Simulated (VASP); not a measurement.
# SrCl2 (Fmmm) in VASP: notebook

The runs below take SrCl2 through single point, with PBE.

Program: VASP 6.6.1. These are calculated values, not measurements. Logs are shortened: lines on timing, memory, paths and dates and some standing lists are left out, and cuts for length are marked.

### Step 1. The cell of the first run

Symmetry: Fmmm, No. 69, orthorhombic system. The conventional cell has a = 6.651 Å, b = 7.214 Å, c = 7.250 Å, α = 90.00°, β = 90.00°, γ = 90.00°. Within 4.0 Å of Sr (site symmetry mmm) lie 8 Cl at 3.05 Å. Within 4.0 Å of Cl (site symmetry 222) lie 4 Sr at 3.05 Å and 6 Cl at 3.33 to 3.62 Å.

### Step 2. Single point, PBE

Contents of INCAR:

```
SYSTEM = SrCl2
  ALGO = Normal
  EDIFF = 1E-6
  ENCUT = 520
  GGA = PE
  ISIF = 2
  ISMEAR = 0
  LASPH = .TRUE.
  LCHARG = .FALSE.
  LREAL = .FALSE.
  LWAVE = .FALSE.
  NBANDS = 19
  NELM = 80
  PREC = Accurate
  SIGMA = 0.05
```

Contents of KPOINTS:

```
k-points
0
G
  6 6 6
  0 0 0
```

Contents of POSCAR:

```
SrCl2
1.0
    0.0000000000      3.6072069568      3.6248030883
    3.3256688528      0.0000000000      3.6248030883
    3.3256688528      3.6072069568      0.0000000000
Sr Cl
1 2
Direct
    0.0000000000      0.0000000000      0.0000000000
    0.2500000000      0.2500000000      0.2500000000
    0.7500000000      0.7500000000      0.7500000000
```

Potentials or basis: VASP PAW PBE potentials, release 64 (Sr_sv, Cl).

Command:

```console
$ cat potpaw_PBE.64/Sr_sv/POTCAR potpaw_PBE.64/Cl/POTCAR > POTCAR
$ mpirun -np 1 vasp_std > vasp.out
```

OUTCAR:

```text
SYSTEM = SrCl2
   EDIFF = 1E-6
   ENCUT = 520
   GGA = PE
   ISIF = 2
   ISMEAR = 0
   LASPH = .TRUE.
   LREAL = .FALSE.
   NELM = 80
   PREC = Accurate

 ion  position               nearest neighbor table
   1  0.000  0.000  0.000-   3 3.05   2 3.05   3 3.05   2 3.05   3 3.05   2 3.05   3 3.05   2 3.05

   2  0.250  0.250  0.250-   1 3.05   1 3.05   1 3.05   1 3.05
   3  0.750  0.750  0.750-   1 3.05   1 3.05   1 3.05   1 3.05

  LATTYP: Found a face centered orthorhombic cell.
 ALAT       =     6.6513377056
 B/A-ratio  =     1.0846560847
 C/A-ratio  =     1.0899470900

  Lattice vectors:

 A1 = (   0.0000000000,   3.6072069568,   3.6248030883)
 A2 = (   3.3256688528,   0.0000000000,   3.6248030883)
 A3 = (   3.3256688528,   3.6072069568,   0.0000000000)

Analysis of symmetry for initial positions (statically):
=====================================================================
 Subroutine PRICEL returns:
 Original cell was already a primitive cell.

 Routine SETGRP: Setting up the symmetry group for a
 face centered orthorhombic supercell.

 Subroutine GETGRP returns: Found  8 space group operations
 (whereof  8 operations were pure point group operations)
 out of a pool of  8 trial point group operations.

The static configuration has the point symmetry D_2h.

Analysis of symmetry for dynamics (positions and initial velocities):
=====================================================================
 Subroutine PRICEL returns:
 Original cell was already a primitive cell.

 Routine SETGRP: Setting up the symmetry group for a
 face centered orthorhombic supercell.

 Subroutine GETGRP returns: Found  8 space group operations
 (whereof  8 operations were pure point group operations)
 out of a pool of  8 trial point group operations.

The dynamic configuration has the point symmetry D_2h.

 Subroutine INISYM returns: Found  8 space group operations
 (whereof  8 operations are pure point group operations),
 and found     1 'primitive' translations

----------------------------------------------------------------------------------------

                                     Primitive cell

  volume of cell :      86.9690

  direct lattice vectors                    reciprocal lattice vectors
     0.000000000  3.607206957  3.624803088    -0.150345696  0.138611398  0.137938527
     3.325668853  0.000000000  3.624803088     0.150345696 -0.138611398  0.137938527
     3.325668853  3.607206957  0.000000000     0.150345696  0.138611398 -0.137938527

  length of vectors
     5.113818481  4.919275429  4.906324016     0.246665736  0.246665736  0.246665736

  position of ions in fractional coordinates (direct lattice)
     0.000000000  0.000000000  0.000000000
     0.250000000  0.250000000  0.250000000
     0.750000000  0.750000000  0.750000000

  ion indices of the primitive-cell ions
   primitive index   ion index
                 1           1
                 2           2
                 3           3

----------------------------------------------------------------------------------------

 KPOINTS: k-points

Automatic generation of k-mesh.
 Grid dimensions read from file:
 generate k-points for:    6    6    6

 Generating k-lattice:

  Cartesian coordinates                     Fractional coordinates (reciprocal lattice)
    -0.025057616  0.023101900  0.022989755     0.166666667 -0.000000000  0.000000000
     0.025057616 -0.023101900  0.022989755    -0.000000000  0.166666667  0.000000000
     0.025057616  0.023101900 -0.022989755     0.000000000  0.000000000  0.166666667

  Length of vectors
     0.041110956  0.041110956  0.041110956

  Shift w.r.t. Gamma in fractional coordinates (k-lattice)
     0.000000000  0.000000000  0.000000000

 Subroutine IBZKPT returns following result:
 ===========================================

 Found     46 irreducible k-points:

 Following reciprocal coordinates:
            Coordinates               Weight
  0.000000  0.000000  0.000000      1.000000
  0.166667  0.000000 -0.000000      8.000000
  0.333333  0.000000 -0.000000      8.000000
  0.500000 -0.000000 -0.000000      4.000000
  0.166667  0.166667  0.000000      2.000000
  0.333333  0.166667 -0.000000      8.000000
[... 16 lines left out ...]
 -0.166667  0.166667  0.166667      8.000000
  0.500000  0.333333  0.166667      4.000000
 [... further k-points ...]
   k-points           NKPTS =     46   k-points in BZ     NKDIM =     46   number of bands    NBANDS=     19
   number of dos      NEDOS =    301   number of ions     NIONS =      3
   total plane-waves  NPLWV =  57600
   dimension x,y,z NGX =    40 NGY =   40 NGZ =   36
   dimension x,y,z NGXF=    80 NGYF=   80 NGZF=   72
   ions per type =               1   2
   NGX,Y,Z   is equivalent  to a cutoff of  13.00, 13.52, 12.20 a.u.
   NGXF,Y,Z  is equivalent  to a cutoff of  26.01, 27.04, 24.40 a.u.
 SYSTEM =  SrCl2
   PREC   = accura    normal or accurate (medium, high low for compatibility)
   ISTART =      0    job   : 0-new  1-cont  2-samecut
   ICHARG =      2    charge: 1-file 2-atom 10-const
   ISPIN  =      1    spin polarized calculation?
   LNONCOLLINEAR =      F non collinear calculations
   LSORBIT =      F    spin-orbit coupling
   LASPH  =      T    aspherical Exc in radial PAW
   ENCUT  =  520.0 eV  38.22 Ry    6.18 a.u.   9.51  9.15  9.12*2*pi/ulx,y,z
   NELM   =     80;   NELMIN=  2; NELMDL= -5     # of ELM steps
   EDIFF  = 0.1E-05   stopping-criterion for ELM
   LREAL  =      F    real-space projection
   EDIFFG = 0.1E-04   stopping-criterion for IOM
   NSW    =      0    number of steps for IOM
   IBRION =     -1    ionic relax: 0-MD 1-quasi-New 2-CG
   NFREE  =      0    steps in history (QN), initial steepest desc. (CG)
   ISIF   =      2    stress and relaxation
   ISYM   =      2    0-nonsym 1-usesym 2-fastsym
   POTIM  = 0.5000    time-step for ionic-motion
   TEBEG  =    0.0;   TEEND  =   0.0 temperature during run
   PSTRESS=    0.0 pullay stress
   NELECT =      24.0000    total number of electrons
   NUPDOWN=      -1.0000    fix difference up-down
   EMIN   =  10.00;   EMAX   =-10.00  energy-range for DOS
   EFERMI =   0.00;   METHOD = LEGACY
   ISMEAR =     0;   SIGMA  =   0.05  broadening in eV -4-tet -1-fermi 0-gaus
   EFERMI_NEDOS =   21; number of points for ismear=-14 and -15
   IALGO  =     38    algorithm
   IMIX   =      4    mixing-type and parameters
     AMIX     =   0.40;   BMIX     =  1.00
     AMIX_MAG =   1.60;   BMIX_MAG =  1.00
  volume/ion in A,a.u.               =      28.99       195.63
  Fermi-wavevector in a.u.,A,eV,Ry     =   1.065836  2.014138 15.456308  1.136007
  Thomas-Fermi vector in A             =   2.201401
   LORBIT       =      0    0 simple, 1 ext, 2 COOP (PROOUT), +10 PAW based schemes
   GGA     = PE    functional components
   LHFCALC =     F    Hartree Fock is set to
   AEXX    =    0.0000 exact exchange contribution
   IVDW    =     0    specifies the selected vdW correction
   LEPSILON=     F    determine dielectric tensor
   LRPA    =     F    only Hartree local field effects (RPA)
 non-spin polarized calculation
 Gauss-broadening in eV      SIGMA  =   0.05
  energy-cutoff  :      520.00
  volume of cell :       86.97
 maximum number of plane-waves:      2373
 NGX is ok and might be reduce to    40

 number of electron      24.0000003 magnetization

 Free energy of the ion-electron system (eV)
  ---------------------------------------------------
  ext. energy  EPLUGINS =         0.00000000
  ---------------------------------------------------
  free energy    TOTEN  =       -12.72617739 eV

  energy without entropy =      -12.72617739  energy(sigma->0) =      -12.72617739

 E-fermi :   0.6688     XC(G=0):  -8.1793

 val. band max:        0.3971428785   @ k =   0.0000   0.5000   0.5000
 cond. band min:       5.1183084023   @ k =   0.0000   0.0000   0.0000
 fundamental gap:      4.7211655238
 Fermi energy:         0.6688381523

 k-point     1 :       0.0000    0.0000    0.0000
  band No.  band energies     occupation
      1     -32.9868      2.00000
      2     -14.9820      2.00000
      3     -14.9589      2.00000
      4     -14.9573      2.00000
      5     -13.2222      2.00000
      6     -12.3856      2.00000
[... 11 lines left out ...]
     18       9.0448      0.00000
     19       9.1364      0.00000

 k-point     2 :       0.1667    0.0000   -0.0000
  band No.  band energies     occupation
      1     -32.9861      2.00000
      2     -15.0379      2.00000
      3     -14.9747      2.00000
      4     -14.9618      2.00000
      5     -13.0903      2.00000
      6     -12.4422      2.00000
[... 11 lines left out ...]
     18       8.6629      0.00000
     19       9.5912      0.00000

 k-point     3 :       0.3333    0.0000   -0.0000
  band No.  band energies     occupation
      1     -32.9847      2.00000
      2     -15.1526      2.00000
      3     -14.9804      2.00000
      4     -14.9694      2.00000
      5     -12.8799      2.00000
      6     -12.5188      2.00000
[... 11 lines left out ...]
     18       8.4750      0.00000
     19       8.9625      0.00000

 k-point     4 :       0.5000   -0.0000   -0.0000
  band No.  band energies     occupation
      1     -32.9841      2.00000
      2     -15.2016      2.00000
      3     -14.9828      2.00000
      4     -14.9732      2.00000
      5     -12.8284      2.00000
      6     -12.5082      2.00000
[... 407 lines left out ...]
     18       8.7011      0.00000
     19       8.9294      0.00000

 k-point    23 :      -0.1667    0.1667    0.1667
  band No.  band energies     occupation
      1     -32.9846      2.00000
      2     -15.1371      2.00000
      3     -14.9881      2.00000
      4     -14.9746      2.00000
      5     -12.8163      2.00000
      6     -12.5980      2.00000
[... 11 lines left out ...]
     18       8.5741      0.00000
     19       9.3132      0.00000

 k-point    24 :       0.5000    0.3333    0.1667
  band No.  band energies     occupation
      1     -32.9839      2.00000
      2     -15.1675      2.00000
      3     -15.0517      2.00000
      4     -14.9762      2.00000
      5     -12.7363      2.00000
      6     -12.5414      2.00000
[... 11 lines left out ...]
     18       8.4708      0.00000
     19       9.6963      0.00000

 [... further k-points ...]

------------------------ aborting loop because EDIFF is reached ----------------------------------------

  FORCE on cell =-STRESS in cart. coord.  units (eV):
  Direction    XX          YY          ZZ          XY          YZ          ZX
  --------------------------------------------------------------------------------------
  -------------------------------------------------------------------------------------
  Total        1.7217288     -0.5815746     -0.7086838      0.0000000      0.0000000      0.0000000
  in kB       31.7183699    -10.7139972    -13.0556539      0.0000000      0.0000000      0.0000000
  external PRESSURE =       2.6495729 kB  Pullay stress =       0.0000000 kB

 VOLUME and BASIS-vectors are now :
 -----------------------------------------------------------------------------
  energy-cutoff  :      520.00
  volume of cell :       86.97
      direct lattice vectors                 reciprocal lattice vectors
     0.000000000  3.607206957  3.624803088    -0.150345696  0.138611398  0.137938527
     3.325668853  0.000000000  3.624803088     0.150345696 -0.138611398  0.137938527
     3.325668853  3.607206957  0.000000000     0.150345696  0.138611398 -0.137938527

 POSITION                                       TOTAL-FORCE (eV/Angst)
 -----------------------------------------------------------------------------------
      0.00000      0.00000      0.00000         0.000000      0.000000      0.000000
      1.66283      1.80360      1.81240         0.000000     -0.000000      0.000000
      4.98850      5.41081      5.43720        -0.000000      0.000000     -0.000000
 -----------------------------------------------------------------------------------
    total drift:                               -0.000000     -0.000000      0.000000

  FREE ENERGIE OF THE ION-ELECTRON SYSTEM (eV)
  ---------------------------------------------------
  free  energy   TOTEN  =       -12.7261773912 eV

  energy  without entropy=      -12.7261773912  energy(sigma->0) =      -12.72617739
```

It took 2.4 min on 1 thread of Oxide Virtual Turin-like, shared host; peak memory 0.23 GiB.

Results:

```yaml
Free_energy: -12.7262 eV
Pressure: 0.3 GPa
Band_gap_on_the_k_mesh: 4.72 eV (least direct gap 4.97 eV)
```

Caveat: the cell differs from its parent crystal (strain +e along x and -e along y -0.0400, strain +e along z and -e/2 along x and y +0.0300). A k mesh can miss the band edges.

### Step 3. Single point, PBE

Contents of INCAR:

```
PREC = Accurate
ENCUT = 520
EDIFF = 1E-7
ISMEAR = 0
SIGMA = 0.05
LREAL = F
LASPH = T
NELM = 100
ALGO = Normal
ISIF = 2
LWAVE = F
LCHARG = F
GGA = PE
NBANDS = 19
```

Contents of KPOINTS:

```
regular mesh
0
Gamma
  6 6 6
```

Contents of POSCAR:

```
SrCl2
1.0
    0.0000000000      3.6248030883      3.3784572473
    3.5544185623      0.0000000000      3.3784572473
    3.5544185623      3.6248030883      0.0000000000
Sr Cl
1 2
Direct
    0.0000000000      0.0000000000      0.0000000000
    0.2500000000      0.2500000000      0.2500000000
    0.7500000000      0.7500000000      0.7500000000
```

Potentials or basis: VASP PAW PBE potentials, release 64 (Sr_sv, Cl).

Command:

```console
$ cat potpaw_PBE.64/Sr_sv/POTCAR potpaw_PBE.64/Cl/POTCAR > POTCAR
$ mpirun -np 1 vasp_std > vasp.out
```

Run time: 68 s. Hardware: 1 thread of Oxide Virtual Turin-like, shared host; peak memory 0.23 GiB.

It converged, with:

```yaml
Free_energy: -12.7551 eV
Pressure: 0.2 GPa
Band_gap_on_the_k_mesh: 4.88 eV (least direct gap 5.15 eV)
```

Stress tensor (GPa, compression positive):
```
-0.36  0.00  0.00
 0.00 -1.31  0.00
 0.00  0.00  2.26
```

Levels at points of the mesh, in eV from the valence-band top:
| k point | band 9 | band 10 | band 11 | band 12 | band 13 | band 14 | band 15 | band 16 |
| --- | --- | --- | --- | --- | --- | --- | --- | --- |
| (0.00, 0.00, 0.00) | -2.21 | -0.80 | -0.67 | -0.27 | 4.88 | 5.65 | 6.10 | 8.60 |
| (0.50, 0.00, 0.00) | -1.66 | -1.54 | -1.30 | -1.25 | 6.36 | 6.46 | 7.10 | 7.53 |
| (0.50, 0.50, 0.00) | -2.06 | -0.80 | -0.65 | 0.00 | 5.22 | 6.98 | 7.26 | 7.83 |
| (0.50, 0.00, 0.50) | -1.98 | -0.79 | -0.42 | -0.34 | 5.23 | 6.48 | 7.28 | 7.44 |
| (0.00, 0.50, 0.50) | -1.95 | -0.91 | -0.31 | -0.31 | 5.22 | 6.63 | 7.28 | 7.53 |

Caveat: the cell differs from its parent crystal (strain +e along x and -e along y -0.0100, strain +e along z and -e/2 along x and y -0.0400). A k mesh can miss the band edges.

### Step 4. Single point, PBE

Contents of INCAR:

```
  ALGO = Normal
  EDIFF = 1E-6
  ENCUT = 520
  GGA = PE
  ISIF = 2
  ISMEAR = 0
  LASPH = T
  LCHARG = T
  LELF = T
  LREAL = F
  LVHAR = T
  LWAVE = F
  NBANDS = 19
  NELM = 80
  PREC = Accurate
  SIGMA = 0.05
```

Contents of KPOINTS:

```
k-points
0
Gamma
  6 6 6
```

Contents of POSCAR:

```
SrCl2
1.0
    0.0000000000      3.7127837458      3.4136495103
    3.4312456418      0.0000000000      3.4136495103
    3.4312456418      3.7127837458      0.0000000000
Sr Cl
1 2
Direct
    0.0000000000      0.0000000000      0.0000000000
    0.2500000000      0.2500000000      0.2500000000
    0.7500000000      0.7500000000      0.7500000000
```

Command:

```console
$ cat potpaw_PBE.64/Sr_sv/POTCAR potpaw_PBE.64/Cl/POTCAR > POTCAR
$ mpirun -np 1 vasp_std > vasp.out
```

It took 1.8 min on 1 thread of Oxide Virtual Turin-like, shared host; peak memory 0.23 GiB.

Results (log left out):

* Free energy: -12.7318 eV
* Pressure: 0.2 GPa
* Band gap on the k mesh: 4.83 eV (least direct gap 5.13 eV)

Stress tensor (GPa, compression positive):
```
 1.44  0.00  0.00
 0.00 -2.45  0.00
 0.00  0.00  1.71
```

Levels at points of the mesh, in eV from the valence-band top:
| k point | band 9 | band 10 | band 11 | band 12 | band 13 | band 14 | band 15 | band 16 |
| --- | --- | --- | --- | --- | --- | --- | --- | --- |
| (0.00, 0.00, 0.00) | -2.10 | -0.90 | -0.34 | -0.30 | 4.83 | 5.82 | 6.15 | 8.58 |
| (0.50, 0.00, 0.00) | -1.61 | -1.48 | -1.24 | -1.18 | 6.40 | 6.49 | 7.14 | 7.57 |
| (0.50, 0.50, 0.00) | -1.90 | -0.95 | -0.31 | 0.00 | 5.25 | 6.96 | 7.35 | 7.77 |
| (0.50, 0.00, 0.50) | -2.01 | -0.48 | -0.46 | -0.41 | 5.28 | 6.36 | 7.33 | 7.41 |
| (0.00, 0.50, 0.50) | -1.89 | -0.96 | -0.28 | -0.03 | 5.24 | 6.92 | 7.35 | 7.75 |

Caveat: the cell differs from its parent crystal (strain +e along x and -e along y -0.0400, strain +e along z and -e/2 along x and y -0.0300). A k mesh can miss the band edges.

### Step 5. Overview

```tsv
cell	gap on the mesh (eV)	pressure (GPa)
a = 5.114, b = 4.919, c = 4.906 Å, angles 62.7, 58.8, 58.5°, 3 atoms	4.72	0.3
a = 4.955, b = 4.904, c = 5.077 Å, angles 59.5, 58.5, 62.0°, 3 atoms	4.88	0.2
a = 5.044, b = 4.840, c = 5.056 Å, angles 61.2, 57.3, 61.5°, 3 atoms	4.83	0.2
```

Alike in all rows: task single point; level PBE; potentials or basis VASP PAW PBE potentials, release 64 (Sr_sv, Cl); no spin polarisation; k mesh 6 × 6 × 6; cutoff (eV) 520; smearing gaussian 0.05 eV.

Absolute energies hang on the potentials; compare differences alone.
